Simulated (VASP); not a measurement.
# SiB5 (P-62m) in VASP: notebook

SiB5 is run at these levels: PBE; tasks: single point.

All numbers are computed with VASP 6.6.1; they aren't measurements. Logs are shortened: lines on timing, memory, paths and dates and some standing lists are left out, and cuts for length are marked.

### 1 The cell of the first run

It takes space group P-62m (No. 189, hexagonal). Conventional cell: a = 4.390 Å, b = 4.390 Å, c = 2.778 Å, α = 90.00°, β = 90.00°, γ = 120.00°. Si (site symmetry -62m) has 18 B at 2.36 to 2.84 Å and 2 Si at 2.78 Å within 3.1 Å. Within 2.5 Å of B (site symmetry m2m) lie 8 B at 1.90 to 2.25 Å and 2 Si at 2.36 Å. B (site symmetry -6) has 9 B at 1.90 to 2.53 Å and 3 Si at 2.53 Å within 2.6 Å.

The cell was generated, and may not be a known phase.

### 2 Single point, PBE

Input file INCAR:

```
SYSTEM = SiB5
ALGO = Normal
EDIFF = 1E-6
ENCUT = 500
GGA = PE
GGA_COMPAT = .False.
ISIF = 2
ISMEAR = 0
LASPH = .True.
LCHARG = .False.
LREAL = .False.
LWAVE = .False.
NBANDS = 18
NELM = 120
PREC = Accurate
SIGMA = 0.2
```

Input file KPOINTS:

```
k-points
0
Gamma
  4 4 4
  0 0 0
```

Input file POSCAR:

```
SiB5
1.0
    4.3903980678      0.0000000000      0.0000000000
   -2.1951990339      3.8021962595      0.0000000000
    0.0000000000      0.0000000000      2.7784426934
Si B
1 5
Direct
    0.0000000000      0.0000000000      0.0000000000
    0.0000000000      0.5649112413      0.5000000000
    0.5649112413      0.0000000000      0.5000000000
    0.4350887587      0.4350887587      0.5000000000
    0.6666666667      0.3333333333      0.0000000000
    0.3333333333      0.6666666667      0.0000000000
```

Potentials or basis: VASP PAW PBE potentials, release 64 (Si, B).

Command:

```console
$ cat potpaw_PBE.64/Si/POTCAR potpaw_PBE.64/B/POTCAR > POTCAR
$ mpirun -np 1 vasp_std > vasp.out
```

OUTCAR:

```text
SYSTEM = SiB5
   EDIFF = 1E-6
   ENCUT = 500
   GGA = PE
   ISIF = 2
   ISMEAR = 0
   LASPH = .True.
   LREAL = .False.
   NELM = 120
   PREC = Accurate

 ion  position               nearest neighbor table
   1  0.000  0.000  0.000-   3 2.36   3 2.36   4 2.36   2 2.36   2 2.36   4 2.36   6 2.53   5 2.53
                             5 2.53   6 2.53   5 2.53   6 2.53
   2  0.000  0.565  0.500-   6 1.90   6 1.90   5 1.90   5 1.90   1 2.36   1 2.36
   3  0.565  0.000  0.500-   5 1.90   5 1.90   6 1.90   6 1.90   1 2.36   1 2.36
   4  0.435  0.435  0.500-   5 1.90   5 1.90   6 1.90   6 1.90   1 2.36   1 2.36
   5  0.667  0.333  0.000-   3 1.90   3 1.90   2 1.90   2 1.90   4 1.90   4 1.90   1 2.53   1 2.53
                             1 2.53
   6  0.333  0.667  0.000-   2 1.90   2 1.90   3 1.90   3 1.90   4 1.90   4 1.90   1 2.53   1 2.53
                             1 2.53

  LATTYP: Found a hexagonal cell.
 ALAT       =     4.3903980678
 C/A-ratio  =     0.6328452797

  Lattice vectors:

 A1 = (   4.3903980678,   0.0000000000,   0.0000000000)
 A2 = (  -2.1951990339,   3.8021962595,   0.0000000000)
 A3 = (   0.0000000000,   0.0000000000,   2.7784426934)

Analysis of symmetry for initial positions (statically):
=====================================================================
 Subroutine PRICEL returns:
 Original cell was already a primitive cell.

 Routine SETGRP: Setting up the symmetry group for a
 hexagonal supercell.

 Subroutine GETGRP returns: Found 12 space group operations
 (whereof 12 operations were pure point group operations)
 out of a pool of 24 trial point group operations.

The static configuration has the point symmetry D_3h.

Analysis of symmetry for dynamics (positions and initial velocities):
=====================================================================
 Subroutine PRICEL returns:
 Original cell was already a primitive cell.

 Routine SETGRP: Setting up the symmetry group for a
 hexagonal supercell.

 Subroutine GETGRP returns: Found 12 space group operations
 (whereof 12 operations were pure point group operations)
 out of a pool of 24 trial point group operations.

The dynamic configuration has the point symmetry D_3h.

 Subroutine INISYM returns: Found 12 space group operations
 (whereof 12 operations are pure point group operations),
 and found     1 'primitive' translations

----------------------------------------------------------------------------------------

                                     Primitive cell

  volume of cell :      46.3810

  direct lattice vectors                    reciprocal lattice vectors
     4.390398068  0.000000000  0.000000000     0.227769780  0.131502944  0.000000000
    -2.195199034  3.802196260  0.000000000     0.000000000  0.263005887  0.000000000
     0.000000000  0.000000000  2.778442693     0.000000000  0.000000000  0.359913848

  length of vectors
     4.390398068  4.390398068  2.778442693     0.263005887  0.263005887  0.359913848

  position of ions in fractional coordinates (direct lattice)
     0.000000000  0.000000000  0.000000000
     0.000000000  0.564911241  0.500000000
     0.564911241  0.000000000  0.500000000
     0.435088759  0.435088759  0.500000000
     0.666666667  0.333333333  0.000000000
     0.333333333  0.666666667  0.000000000

  ion indices of the primitive-cell ions
   primitive index   ion index
                 1           1
                 2           2
                 3           3
                 4           4
                 5           5
                 6           6

----------------------------------------------------------------------------------------

 KPOINTS: k-points

Automatic generation of k-mesh.
 Grid dimensions read from file:
 generate k-points for:    4    4    4

 Generating k-lattice:

  Cartesian coordinates                     Fractional coordinates (reciprocal lattice)
     0.056942445  0.032875736  0.000000000     0.250000000  0.000000000  0.000000000
     0.000000000  0.065751472  0.000000000     0.000000000  0.250000000  0.000000000
     0.000000000  0.000000000  0.089978462     0.000000000  0.000000000  0.250000000

  Length of vectors
     0.065751472  0.065751472  0.089978462

  Shift w.r.t. Gamma in fractional coordinates (k-lattice)
     0.000000000  0.000000000  0.000000000

 Subroutine IBZKPT returns following result:
 ===========================================

 Found     12 irreducible k-points:

 Following reciprocal coordinates:
            Coordinates               Weight
  0.000000  0.000000  0.000000      1.000000
  0.250000  0.000000  0.000000      6.000000
  0.500000  0.000000  0.000000      3.000000
  0.250000  0.250000  0.000000      6.000000
  0.000000  0.000000  0.250000      2.000000
  0.250000  0.000000  0.250000     12.000000
  0.500000  0.000000  0.250000      6.000000
  0.250000  0.250000  0.250000     12.000000
  0.000000  0.000000  0.500000      1.000000
  0.250000  0.000000  0.500000      6.000000
  0.500000  0.000000  0.500000      3.000000
  0.250000  0.250000  0.500000      6.000000
   k-points           NKPTS =     12   k-points in BZ     NKDIM =     12   number of bands    NBANDS=     18
   number of dos      NEDOS =    301   number of ions     NIONS =      6
   total plane-waves  NPLWV =  20480
   dimension x,y,z NGX =    32 NGY =   32 NGZ =   20
   dimension x,y,z NGXF=    64 NGYF=   64 NGZF=   40
   ions per type =               1   5
   NGX,Y,Z   is equivalent  to a cutoff of  12.12, 12.12, 11.97 a.u.
   NGXF,Y,Z  is equivalent  to a cutoff of  24.23, 24.23, 23.93 a.u.
 SYSTEM =  SiB5
   PREC   = accura    normal or accurate (medium, high low for compatibility)
   ISTART =      0    job   : 0-new  1-cont  2-samecut
   ICHARG =      2    charge: 1-file 2-atom 10-const
   ISPIN  =      1    spin polarized calculation?
   LNONCOLLINEAR =      F non collinear calculations
   LSORBIT =      F    spin-orbit coupling
   LASPH  =      T    aspherical Exc in radial PAW
   ENCUT  =  500.0 eV  36.75 Ry    6.06 a.u.   8.00  8.00  5.07*2*pi/ulx,y,z
   NELM   =    120;   NELMIN=  2; NELMDL= -5     # of ELM steps
   EDIFF  = 0.1E-05   stopping-criterion for ELM
   LREAL  =      F    real-space projection
   EDIFFG = 0.1E-04   stopping-criterion for IOM
   NSW    =      0    number of steps for IOM
   IBRION =     -1    ionic relax: 0-MD 1-quasi-New 2-CG
   NFREE  =      0    steps in history (QN), initial steepest desc. (CG)
   ISIF   =      2    stress and relaxation
   ISYM   =      2    0-nonsym 1-usesym 2-fastsym
   POTIM  = 0.5000    time-step for ionic-motion
   TEBEG  =    0.0;   TEEND  =   0.0 temperature during run
   PSTRESS=    0.0 pullay stress
   NELECT =      19.0000    total number of electrons
   NUPDOWN=      -1.0000    fix difference up-down
   EMIN   =  10.00;   EMAX   =-10.00  energy-range for DOS
   EFERMI =   0.00;   METHOD = LEGACY
   ISMEAR =     0;   SIGMA  =   0.20  broadening in eV -4-tet -1-fermi 0-gaus
   EFERMI_NEDOS =   21; number of points for ismear=-14 and -15
   IALGO  =     38    algorithm
   IMIX   =      4    mixing-type and parameters
     AMIX     =   0.40;   BMIX     =  1.00
     AMIX_MAG =   1.60;   BMIX_MAG =  1.00
  volume/ion in A,a.u.               =       7.73        52.17
  Fermi-wavevector in a.u.,A,eV,Ry     =   1.215848  2.297620 20.113318  1.478287
  Thomas-Fermi vector in A             =   2.351222
   LORBIT       =      0    0 simple, 1 ext, 2 COOP (PROOUT), +10 PAW based schemes
   GGA     = PE    functional components
   LHFCALC =     F    Hartree Fock is set to
   AEXX    =    0.0000 exact exchange contribution
   IVDW    =     0    specifies the selected vdW correction
   LEPSILON=     F    determine dielectric tensor
   LRPA    =     F    only Hartree local field effects (RPA)
 non-spin polarized calculation
 Gauss-broadening in eV      SIGMA  =   0.20
  energy-cutoff  :      500.00
  volume of cell :       46.38
 maximum number of plane-waves:      1192
   NGX = 17   NGY = 17   NGZ = 11

 number of electron      19.0000000 magnetization

 Free energy of the ion-electron system (eV)
  ---------------------------------------------------
  ext. energy  EPLUGINS =         0.00000000
  ---------------------------------------------------
  free energy    TOTEN  =       -31.67580275 eV

  energy without entropy =      -31.61817580  energy(sigma->0) =      -31.64698927

 E-fermi :   8.9292     XC(G=0): -12.1981

 val. band max:        8.9026946929   @ k =   0.2500   0.0000   0.5000
 cond. band min:       8.9708621818   @ k =   0.5000   0.0000   0.2500
 fundamental gap:      0.0681674889
 Fermi energy:         8.9291837331

 k-point     1 :       0.0000    0.0000    0.0000
  band No.  band energies     occupation
      1      -7.4545      2.00000
      2      -0.5259      2.00000
      3       1.0908      2.00000
      4       1.0908      2.00000
      5       1.9032      2.00000
      6       1.9032      2.00000
[... 10 lines left out ...]
     17      17.2513      0.00000
     18      17.6582      0.00000

 k-point     2 :       0.2500    0.0000    0.0000
  band No.  band energies     occupation
      1      -6.9165      2.00000
      2      -2.7170      2.00000
      3      -0.3859      2.00000
      4      -0.1336      2.00000
      5       3.5268      2.00000
      6       4.2582      2.00000
[... 10 lines left out ...]
     17      16.9557      0.00000
     18      16.9562      0.00000

 k-point     3 :       0.5000    0.0000    0.0000
  band No.  band energies     occupation
      1      -5.5495      2.00000
      2      -5.0262      2.00000
      3      -0.9635      2.00000
      4      -0.6880      2.00000
      5       6.4338      2.00000
      6       6.8032      2.00000
[... 160 lines left out ...]
 k-point    11 :       0.5000    0.0000    0.5000
  band No.  band energies     occupation
      1      -2.0082      2.00000
      2      -1.6066      2.00000
      3      -1.1710      2.00000
      4      -1.0503      2.00000
      5       2.0174      2.00000
      6       2.3409      2.00000
[... 10 lines left out ...]
     17      15.0779      0.00000
     18      16.1383      0.00000

 k-point    12 :       0.2500    0.2500    0.5000
  band No.  band energies     occupation
      1      -2.1566      2.00000
      2      -1.9111      2.00000
      3      -0.7720      2.00000
      4      -0.0751      2.00000
      5       0.7128      2.00000
      6       1.4960      2.00000
[... 10 lines left out ...]
     17      15.5811      0.00000
     18      15.8443      0.00000

------------------------ aborting loop because EDIFF is reached ----------------------------------------

  FORCE on cell =-STRESS in cart. coord.  units (eV):
  Direction    XX          YY          ZZ          XY          YZ          ZX
  --------------------------------------------------------------------------------------
  -------------------------------------------------------------------------------------
  Total        0.1089084      0.1089084     -0.2190177     -0.0000000      0.0000000      0.0000000
  in kB        3.7621143      3.7621143     -7.5657131     -0.0000000      0.0000000      0.0000000
  external PRESSURE =      -0.0138282 kB  Pullay stress =       0.0000000 kB

 VOLUME and BASIS-vectors are now :
 -----------------------------------------------------------------------------
  energy-cutoff  :      500.00
  volume of cell :       46.38
      direct lattice vectors                 reciprocal lattice vectors
     4.390398068  0.000000000  0.000000000     0.227769780  0.131502944  0.000000000
    -2.195199034  3.802196260  0.000000000     0.000000000  0.263005887  0.000000000
     0.000000000  0.000000000  2.778442693     0.000000000  0.000000000  0.359913848

 POSITION                                       TOTAL-FORCE (eV/Angst)
 -----------------------------------------------------------------------------------
      0.00000      0.00000      0.00000         0.000000     -0.000000      0.000000
     -1.24009      2.14790      1.38922         0.008502     -0.014726     -0.000000
      2.48019      0.00000      1.38922        -0.017004     -0.000000      0.000000
      0.95511      1.65429      1.38922         0.008502      0.014726      0.000000
      2.19520      1.26740      0.00000         0.000000     -0.000000      0.000000
     -0.00000      2.53480      0.00000         0.000000     -0.000000      0.000000
 -----------------------------------------------------------------------------------
    total drift:                               -0.000000     -0.000000     -0.000000

  FREE ENERGIE OF THE ION-ELECTRON SYSTEM (eV)
  ---------------------------------------------------
  free  energy   TOTEN  =       -31.6758027518 eV

  energy  without entropy=      -31.6181757962  energy(sigma->0) =      -31.64698927
```

It took 7 s on 1 thread of Intel Xeon Platinum 8375C at 2.90GHz (Ice Lake), shared host; peak memory 0.15 GiB.

Results:

```yaml
Free_energy: -31.6758 eV
Pressure: 0.0 GPa
Largest_force: 0.017 eV/Å
Band_gap_on_the_k_mesh: zero (an odd number of electrons rules out a gap without spin polarisation)
```

Forces in eV/Å, atoms in the order of the input:
```
Si   0.000  0.000  0.000
B    0.009 -0.015  0.000
B   -0.017  0.000  0.000
B    0.009  0.015  0.000
B    0.000  0.000  0.000
B    0.000  0.000  0.000
```

Stress tensor (GPa, compression positive):
```
 0.38  0.00  0.00
 0.00  0.38  0.00
 0.00  0.00 -0.76
```

Caveat: the k points lie up to 0.57 Å⁻¹ apart, too coarse for converged energies and pressures of a metal.

### 3 Single point, PBE

INCAR is that of step 2.

KPOINTS is that of step 2.

Input file POSCAR:

```
SiB5
1.0
    4.3968749903      0.0000000000      0.0000000000
   -2.1984374951      3.8078054388      0.0000000000
    0.0000000000      0.0000000000      2.7738375287
Si B
1 5
Direct
    0.0000000000      0.0000000000      0.5000000000
    0.0000000000      0.5575619238      0.0000000000
    0.3333333333      0.6666666667      0.5000000000
    0.5575619238      0.0000000000      0.0000000000
    0.6666666667      0.3333333333      0.5000000000
    0.4424380762      0.4424380762      0.0000000000
```

Potentials or basis: VASP PAW PBE potentials, release 64 (Si, B).

Command:

```console
$ cat potpaw_PBE.64/Si/POTCAR potpaw_PBE.64/B/POTCAR > POTCAR
$ mpirun -np 1 vasp_std > vasp.out
```

It took 6.7 s on 1 thread of Intel Xeon Platinum 8375C at 2.90GHz (Ice Lake), shared host; peak memory 0.15 GiB.

It converged, with:

```
Free energy            : -31.6764 eV
Pressure               : 0.1 GPa
Largest force          : 0.016 eV/Å
Band gap on the k mesh : zero (an odd number of electrons rules out a gap without spin polarisation)
```

Forces in eV/Å, atoms in the order of the input:
```
Si   0.000  0.000  0.000
B   -0.008  0.014  0.000
B    0.000  0.000  0.000
B    0.016  0.000  0.000
B    0.000  0.000  0.000
B   -0.008 -0.014  0.000
```

Stress tensor (GPa, compression positive):
```
 0.41  0.00  0.00
 0.00  0.41  0.00
 0.00  0.00 -0.50
```

Levels at points of the mesh, in eV from the Fermi level:
| k point | band 6 | band 7 | band 8 | band 9 | band 10 | band 11 | band 12 | band 13 |
| --- | --- | --- | --- | --- | --- | --- | --- | --- |
| (0.00, 0.00, 0.00) | -7.06 | -6.21 | -3.52 | 3.43 | 3.78 | 4.31 | 4.31 | 5.05 |
| (0.50, 0.00, 0.00) | -2.15 | -1.96 | -1.50 | -0.68 | -0.36 | 2.68 | 3.66 | 4.37 |
| (0.00, 0.00, 0.50) | -2.98 | -2.98 | -2.73 | -2.44 | -2.05 | -2.05 | -1.86 | -1.86 |
| (0.50, 0.00, 0.50) | -6.57 | -4.33 | -4.20 | 1.32 | 2.08 | 2.50 | 2.62 | 2.89 |

Caveat: the k points lie up to 0.57 Å⁻¹ apart, too coarse for converged energies and pressures of a metal.

The gap in the log of VASP goes by the Fermi energy; the results here count the filled bands.